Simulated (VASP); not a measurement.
# BaZrO3 (Pm-3m) in VASP: notebook

BaZrO3 is run at these levels: PBE; tasks: single point, relaxation of cell and atoms.

Program: VASP 6.6.1. These are calculated values, not measurements. Logs are shortened: lines on timing, memory, paths and dates and some standing lists are left out, and cuts for length are marked.

### Step 1. The cell of the first run

The structure is cubic, space group Pm-3m (No. 221). The conventional cell has a = 4.227 Å, b = 4.227 Å, c = 4.227 Å, α = 90.00°, β = 90.00°, γ = 90.00°. Ba (site symmetry m-3m) has 12 O at 2.99 Å and 8 Zr at 3.66 Å within 3.9 Å. Within 2.8 Å of Zr (site symmetry m-3m) lie 6 O at 2.11 Å. O (site symmetry 4/mmm) has 2 Zr at 2.11 Å within 2.8 Å.

### Step 2. Single point, PBE

INCAR reads:

```
SYSTEM = BaZrO3
  PREC = Accurate
  ENCUT = 600
  EDIFF = 1E-6
  ISMEAR = 0
  SIGMA = 0.02
  LREAL = .False.
  LASPH = .True.
  NELM = 120
  ALGO = Normal
  ISIF = 2
  LWAVE = .False.
  LCHARG = .False.
  GGA = PE
  NBANDS = 28
  GGA_COMPAT = .False.
```

KPOINTS reads:

```
regular mesh
0
Gamma
  6 6 6
  0 0 0
```

POSCAR reads:

```
BaZrO3
1.0
    4.2272259813      0.0000000000      0.0000000000
    0.0000000000      4.2272259813      0.0000000000
    0.0000000000      0.0000000000      4.2272259813
Ba Zr O
1 1 3
Direct
    0.0000000000      0.0000000000      0.0000000000
    0.5000000000      0.5000000000      0.5000000000
    0.5000000000      0.0000000000      0.5000000000
    0.5000000000      0.5000000000      0.0000000000
    0.0000000000      0.5000000000      0.5000000000
```

Potentials or basis: VASP PAW PBE potentials, release 64 (Ba_sv, Zr_sv, O).

Command:

```bash
> cat potpaw_PBE.64/Ba_sv/POTCAR potpaw_PBE.64/Zr_sv/POTCAR potpaw_PBE.64/O/POTCAR > POTCAR
> mpirun -np 1 vasp_std > vasp.out
```

OUTCAR:

```text
SYSTEM = BaZrO3
   PREC = Accurate
   ENCUT = 600
   EDIFF = 1E-6
   ISMEAR = 0
   LREAL = .False.
   LASPH = .True.
   NELM = 120
   ISIF = 2
   GGA = PE

 ion  position               nearest neighbor table
   1  0.000  0.000  0.000-   3 2.99   4 2.99   5 2.99   3 2.99   5 2.99   4 2.99   5 2.99   5 2.99
                             3 2.99   4 2.99   3 2.99   4 2.99   2 3.66   2 3.66   2 3.66   2 3.66
   2  0.500  0.500  0.500-   3 2.11   4 2.11   5 2.11   4 2.11   3 2.11   5 2.11   1 3.66   1 3.66
                             1 3.66   1 3.66   1 3.66   1 3.66   1 3.66   1 3.66
   3  0.500  0.000  0.500-   2 2.11   2 2.11   1 2.99   1 2.99   1 2.99   1 2.99
   4  0.500  0.500  0.000-   2 2.11   2 2.11   1 2.99   1 2.99   1 2.99   1 2.99
   5  0.000  0.500  0.500-   2 2.11   2 2.11   1 2.99   1 2.99   1 2.99   1 2.99

  LATTYP: Found a simple cubic cell.
 ALAT       =     4.2272259813

  Lattice vectors:

 A1 = (   4.2272259813,   0.0000000000,   0.0000000000)
 A2 = (   0.0000000000,   4.2272259813,   0.0000000000)
 A3 = (   0.0000000000,   0.0000000000,   4.2272259813)

Analysis of symmetry for initial positions (statically):
=====================================================================
 Subroutine PRICEL returns:
 Original cell was already a primitive cell.

 Routine SETGRP: Setting up the symmetry group for a
 simple cubic supercell.

 Subroutine GETGRP returns: Found 48 space group operations
 (whereof 48 operations were pure point group operations)
 out of a pool of 48 trial point group operations.

The static configuration has the point symmetry O_h .

Analysis of symmetry for dynamics (positions and initial velocities):
=====================================================================
 Subroutine PRICEL returns:
 Original cell was already a primitive cell.

 Routine SETGRP: Setting up the symmetry group for a
 simple cubic supercell.

 Subroutine GETGRP returns: Found 48 space group operations
 (whereof 48 operations were pure point group operations)
 out of a pool of 48 trial point group operations.

The dynamic configuration has the point symmetry O_h .

 Subroutine INISYM returns: Found 48 space group operations
 (whereof 48 operations are pure point group operations),
 and found     1 'primitive' translations

----------------------------------------------------------------------------------------

                                     Primitive cell

  volume of cell :      75.5382

  direct lattice vectors                    reciprocal lattice vectors
     4.227225981  0.000000000  0.000000000     0.236561756  0.000000000  0.000000000
     0.000000000  4.227225981  0.000000000     0.000000000  0.236561756  0.000000000
     0.000000000  0.000000000  4.227225981     0.000000000  0.000000000  0.236561756

  length of vectors
     4.227225981  4.227225981  4.227225981     0.236561756  0.236561756  0.236561756

  position of ions in fractional coordinates (direct lattice)
     0.000000000  0.000000000  0.000000000
     0.500000000  0.500000000  0.500000000
     0.500000000  0.000000000  0.500000000
     0.500000000  0.500000000  0.000000000
     0.000000000  0.500000000  0.500000000

  ion indices of the primitive-cell ions
   primitive index   ion index
                 1           1
                 2           2
                 3           3
                 4           4
                 5           5

----------------------------------------------------------------------------------------

 KPOINTS: regular mesh

Automatic generation of k-mesh.
 Grid dimensions read from file:
 generate k-points for:    6    6    6

 Generating k-lattice:

  Cartesian coordinates                     Fractional coordinates (reciprocal lattice)
     0.039426959  0.000000000  0.000000000     0.166666667  0.000000000  0.000000000
     0.000000000  0.039426959  0.000000000     0.000000000  0.166666667  0.000000000
     0.000000000  0.000000000  0.039426959     0.000000000  0.000000000  0.166666667

  Length of vectors
     0.039426959  0.039426959  0.039426959

  Shift w.r.t. Gamma in fractional coordinates (k-lattice)
     0.000000000  0.000000000  0.000000000

 Subroutine IBZKPT returns following result:
 ===========================================

 Found     20 irreducible k-points:

 Following reciprocal coordinates:
            Coordinates               Weight
  0.000000  0.000000  0.000000      1.000000
  0.166667  0.000000  0.000000      6.000000
  0.333333  0.000000  0.000000      6.000000
  0.500000  0.000000  0.000000      3.000000
  0.166667  0.166667  0.000000     12.000000
  0.333333  0.166667  0.000000     24.000000
[... 12 lines left out ...]
  0.500000  0.500000  0.333333      6.000000
  0.500000  0.500000  0.500000      1.000000
   k-points           NKPTS =     20   k-points in BZ     NKDIM =     20   number of bands    NBANDS=     28
   number of dos      NEDOS =    301   number of ions     NIONS =      5
   total plane-waves  NPLWV =  46656
   dimension x,y,z NGX =    36 NGY =   36 NGZ =   36
   dimension x,y,z NGXF=    72 NGYF=   72 NGZF=   72
   ions per type =               1   1   3
   NGX,Y,Z   is equivalent  to a cutoff of  14.16, 14.16, 14.16 a.u.
   NGXF,Y,Z  is equivalent  to a cutoff of  28.32, 28.32, 28.32 a.u.
 SYSTEM =  BaZrO3
   PREC   = accura    normal or accurate (medium, high low for compatibility)
   ISTART =      0    job   : 0-new  1-cont  2-samecut
   ICHARG =      2    charge: 1-file 2-atom 10-const
   ISPIN  =      1    spin polarized calculation?
   LNONCOLLINEAR =      F non collinear calculations
   LSORBIT =      F    spin-orbit coupling
   LASPH  =      T    aspherical Exc in radial PAW
   ENCUT  =  600.0 eV  44.10 Ry    6.64 a.u.   8.44  8.44  8.44*2*pi/ulx,y,z
   NELM   =    120;   NELMIN=  2; NELMDL= -5     # of ELM steps
   EDIFF  = 0.1E-05   stopping-criterion for ELM
   LREAL  =      F    real-space projection
   EDIFFG = 0.1E-04   stopping-criterion for IOM
   NSW    =      0    number of steps for IOM
   IBRION =     -1    ionic relax: 0-MD 1-quasi-New 2-CG
   NFREE  =      0    steps in history (QN), initial steepest desc. (CG)
   ISIF   =      2    stress and relaxation
   ISYM   =      2    0-nonsym 1-usesym 2-fastsym
   POTIM  = 0.5000    time-step for ionic-motion
   TEBEG  =    0.0;   TEEND  =   0.0 temperature during run
   PSTRESS=    0.0 pullay stress
   NELECT =      40.0000    total number of electrons
   NUPDOWN=      -1.0000    fix difference up-down
   EMIN   =  10.00;   EMAX   =-10.00  energy-range for DOS
   EFERMI =   0.00;   METHOD = LEGACY
   ISMEAR =     0;   SIGMA  =   0.02  broadening in eV -4-tet -1-fermi 0-gaus
   EFERMI_NEDOS =   21; number of points for ismear=-14 and -15
   IALGO  =     38    algorithm
   IMIX   =      4    mixing-type and parameters
     AMIX     =   0.40;   BMIX     =  1.00
     AMIX_MAG =   1.60;   BMIX_MAG =  1.00
  volume/ion in A,a.u.               =      15.11       101.95
  Fermi-wavevector in a.u.,A,eV,Ry     =   1.324462  2.502869 23.867319  1.754198
  Thomas-Fermi vector in A             =   2.453994
   LORBIT       =      0    0 simple, 1 ext, 2 COOP (PROOUT), +10 PAW based schemes
   GGA     = PE    functional components
   LHFCALC =     F    Hartree Fock is set to
   AEXX    =    0.0000 exact exchange contribution
   IVDW    =     0    specifies the selected vdW correction
   LEPSILON=     F    determine dielectric tensor
   LRPA    =     F    only Hartree local field effects (RPA)
 non-spin polarized calculation
 Gauss-broadening in eV      SIGMA  =   0.02
  energy-cutoff  :      600.00
  volume of cell :       75.54
 maximum number of plane-waves:      2560
 NGX is ok and might be reduce to    36
   NGX = 17   NGY = 17   NGZ = 17

 number of electron      40.0000022 magnetization

 Free energy of the ion-electron system (eV)
  ---------------------------------------------------
  ext. energy  EPLUGINS =         0.00000000
  ---------------------------------------------------
  free energy    TOTEN  =       -41.73101924 eV

  energy without entropy =      -41.73101924  energy(sigma->0) =      -41.73101924

 E-fermi :   3.7980     XC(G=0): -10.6423

 val. band max:        3.6072764809   @ k =   0.5000   0.5000   0.5000
 cond. band min:       6.7404494977   @ k =   0.0000   0.0000   0.0000
 fundamental gap:      3.1331730168
 Fermi energy:         3.7980434824

 k-point     1 :       0.0000    0.0000    0.0000
  band No.  band energies     occupation
      1     -43.5718      2.00000
      2     -21.7870      2.00000
      3     -21.6992      2.00000
      4     -21.6992      2.00000
      5     -21.6992      2.00000
      6     -12.7193      2.00000
[... 20 lines left out ...]
     27      10.7867      0.00000
     28      10.7867      0.00000

 k-point     2 :       0.1667    0.0000    0.0000
  band No.  band energies     occupation
      1     -43.5711      2.00000
      2     -21.8705      2.00000
      3     -21.6977      2.00000
      4     -21.6977      2.00000
      5     -21.6587      2.00000
      6     -12.7190      2.00000
[... 20 lines left out ...]
     27      10.7872      0.00000
     28      11.6175      0.00000

 k-point     3 :       0.3333    0.0000    0.0000
  band No.  band energies     occupation
      1     -43.5697      2.00000
      2     -21.9938      2.00000
      3     -21.6947      2.00000
      4     -21.6947      2.00000
      5     -21.6171      2.00000
      6     -12.8078      2.00000
[... 20 lines left out ...]
     27      11.0937      0.00000
     28      11.1892      0.00000

 k-point     4 :       0.5000    0.0000    0.0000
  band No.  band energies     occupation
      1     -43.5690      2.00000
      2     -22.0491      2.00000
      3     -21.6932      2.00000
      4     -21.6932      2.00000
      5     -21.6008      2.00000
      6     -12.8606      2.00000
[... 454 lines left out ...]
     27      11.7145      0.00000
     28      12.3848      0.00000

 k-point    19 :       0.5000    0.5000    0.3333
  band No.  band energies     occupation
      1     -43.5640      2.00000
      2     -21.9071      2.00000
      3     -21.9071      2.00000
      4     -21.8527      2.00000
      5     -21.6811      2.00000
      6     -11.8370      2.00000
[... 20 lines left out ...]
     27      11.9690      0.00000
     28      12.7002      0.00000

 k-point    20 :       0.5000    0.5000    0.5000
  band No.  band energies     occupation
      1     -43.5633      2.00000
      2     -21.9051      2.00000
      3     -21.9051      2.00000
      4     -21.9051      2.00000
      5     -21.6730      2.00000
      6     -11.5785      2.00000
[... 20 lines left out ...]
     27      12.5842      0.00000
     28      12.5842      0.00000

------------------------ aborting loop because EDIFF is reached ----------------------------------------

  FORCE on cell =-STRESS in cart. coord.  units (eV):
  Direction    XX          YY          ZZ          XY          YZ          ZX
  --------------------------------------------------------------------------------------
  -------------------------------------------------------------------------------------
  Total        0.3704493      0.3704493      0.3704493     -0.0000000      0.0000000     -0.0000000
  in kB        7.8572925      7.8572925      7.8572925     -0.0000000      0.0000000     -0.0000000
  external PRESSURE =       7.8572925 kB  Pullay stress =       0.0000000 kB

 VOLUME and BASIS-vectors are now :
 -----------------------------------------------------------------------------
  energy-cutoff  :      600.00
  volume of cell :       75.54
      direct lattice vectors                 reciprocal lattice vectors
     4.227225981  0.000000000  0.000000000     0.236561756  0.000000000  0.000000000
     0.000000000  4.227225981  0.000000000     0.000000000  0.236561756  0.000000000
     0.000000000  0.000000000  4.227225981     0.000000000  0.000000000  0.236561756

 POSITION                                       TOTAL-FORCE (eV/Angst)
 -----------------------------------------------------------------------------------
      0.00000      0.00000      0.00000         0.000000      0.000000      0.000000
      2.11361      2.11361      2.11361         0.000000      0.000000      0.000000
      2.11361      0.00000      2.11361         0.000000      0.000000      0.000000
      2.11361      2.11361      0.00000         0.000000      0.000000      0.000000
      0.00000      2.11361      2.11361         0.000000      0.000000      0.000000
 -----------------------------------------------------------------------------------
    total drift:                                0.000000      0.000000      0.000000

  FREE ENERGIE OF THE ION-ELECTRON SYSTEM (eV)
  ---------------------------------------------------
  free  energy   TOTEN  =       -41.7310192402 eV

  energy  without entropy=      -41.7310192402  energy(sigma->0) =      -41.73101924
```

It used 46 s of CPU time on 1 thread of Intel Xeon 8481C, with other jobs on the host.

What came out:

```yaml
Free_energy: -41.7310 eV
Pressure: 0.8 GPa
Band_gap_on_the_k_mesh: 3.13 eV (least direct gap 3.38 eV)
```

Caveat: spin-orbit coupling is left out, which moves the levels of the heavy elements. A k mesh can miss the band edges.

### Step 3. Relaxation of cell and atoms, PBE

This run uses another cell than the first one, of 14.95 Å³/atom.

INCAR reads:

```
SYSTEM = BaZrO3
PREC = Accurate
ENCUT = 600
EDIFF = 1E-7
ISMEAR = 0
SIGMA = 0.02
LREAL = .FALSE.
LASPH = .TRUE.
NELM = 120
ALGO = Normal
ISIF = 3
LWAVE = .FALSE.
LCHARG = .FALSE.
GGA = PE
IBRION = 2
NSW = 100
EDIFFG = -0.002
GGA_COMPAT = .FALSE.
NELMIN = 4
```

KPOINTS reads:

```
regular mesh
0
G
  6 6 6
  0 0 0
```

POSCAR: that of step 2 with these lines changed.

```diff
@@ -2,5 +2,5 @@
 1.0
-    4.2272259813      0.0000000000      0.0000000000
-    0.0000000000      4.2272259813      0.0000000000
-    0.0000000000      0.0000000000      4.2272259813
+    4.2123871500      0.0000000000      0.0000000000
+    0.0000000000      4.2123871500      0.0000000000
+    0.0000000000      0.0000000000      4.2123871500
 Ba Zr O
```

Potentials or basis: VASP PAW PBE potentials, release 64 (Ba_sv, Zr_sv, O).

Command:

```bash
> cat potpaw_PBE.64/Ba_sv/POTCAR potpaw_PBE.64/Zr_sv/POTCAR potpaw_PBE.64/O/POTCAR > POTCAR
> mpirun -np 1 vasp_std > vasp.out
```

It used 120 s of CPU time on 1 thread of Intel Xeon 8481C, with other jobs on the host.

It converged, with:

```yaml
Free_energy: -41.7305 eV
Relaxed_volume: 15.19 Å³/atom
Relaxed_cell: a = 4.235 Å, b = 4.235 Å, c = 4.235 Å, α = 90.00°, β = 90.00°, γ = 90.00°
Space_group_after_relaxing_to_0.1_Å: Pm-3m (No. 221)
Energy_gained_by_relaxing: 1.8 meV/atom
Ionic_steps: 3
Pressure_after_relaxing: 0.0 GPa
Band_gap_on_the_k_mesh: 3.12 eV (least direct gap 3.38 eV)
```

The path:
| step | energy change (eV) | largest force (eV/Å) | pressure (GPa) | volume (Å³) |
| --- | --- | --- | --- | --- |
| 1 | 0.0000 | 0.0000 | 2.45 | 74.75 |
| 2 | 0.0012 | 0.0000 | -2.45 | 77.24 |
| 3 | -0.0090 | 0.0000 | 0.00 | 75.94 |

Final structure:
```cif
data_structure
_symmetry_space_group_name_H-M 'P 1'
_symmetry_Int_Tables_number 1
_cell_length_a 4.2347
_cell_length_b 4.2347
_cell_length_c 4.2347
_cell_angle_alpha 90.000
_cell_angle_beta 90.000
_cell_angle_gamma 90.000
_cell_volume 75.94
loop_
_atom_site_label
_atom_site_type_symbol
_atom_site_fract_x
_atom_site_fract_y
_atom_site_fract_z
_atom_site_occupancy
Ba1 Ba 0.00000 0.00000 0.00000 1
Zr1 Zr 0.50000 0.50000 0.50000 1
O1 O 0.50000 0.00000 0.50000 1
O2 O 0.50000 0.50000 0.00000 1
O3 O 0.00000 0.50000 0.50000 1
```

Levels at points of the mesh, in eV from the valence-band top:
```csv
k point,band 18,band 19,band 20,band 21,band 22,band 23
"(0.00, 0.00, 0.00)",-0.26,-0.26,-0.26,3.12,3.12,3.12
"(0.50, 0.00, 0.00)",-1.60,-0.49,-0.49,3.54,5.51,5.51
"(0.50, 0.50, 0.00)",-0.93,-0.86,-0.07,5.48,5.48,6.28
"(0.50, 0.50, 0.50)",0.00,0.00,0.00,5.86,5.86,5.86
```

Caveat: spin-orbit coupling is left out, which moves the levels of the heavy elements. A k mesh can miss the band edges.
